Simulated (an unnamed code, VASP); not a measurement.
# Two plane-wave programs on C

```
CELL_PARAMETERS angstrom
0.00000 1.77982 1.77982
1.77982 0.00000 1.77982
1.77982 1.77982 0.00000
ATOMIC_POSITIONS crystal
C 0.50000 0.50000 0.50000
C 0.75000 0.75000 0.75000
```

Alike in both runs: task single point; functional LDA; k mesh 12 × 12 × 12; occupations gaussian, width 0.05 eV; no spin polarisation.

|  | VASP | unnamed code |
| --- | --- | --- |
| version | VASP 6.6.1 | unnamed code |
| potentials or method | VASP PAW LDA potentials, release 64 (C_h), cutoff 910 eV | scalar-relativistic, plane waves, PAW |
| valence electrons in the cell | 8 | 8 |

```tsv
	VASP	unnamed code	unnamed code less VASP
gap on the k mesh at the Fermi level (eV)	4.14	4.15	+0.006
least direct gap on the mesh (eV)	5.56	5.56	-0.002
```

LDA's correlation is that of Perdew and Zunger in VASP and of Perdew and Wang (1992) in the unnamed code.

Noted on VASP's run: the cutoff is short for stress, so the pressure is rough.

How long it took:

- unnamed code: 0.6 s of wall time on 1 thread of an Arm Neoverse V2, started by `dft run input.yaml --threads 1 --pin off --max-ram 2048MiB --backend cpu --events-out ev --progress --plain --runs-dir out`.

Each run was timed once on a shared host, so it is rough. A run may also have computed things that aren't shown. The unnamed code was a development build.
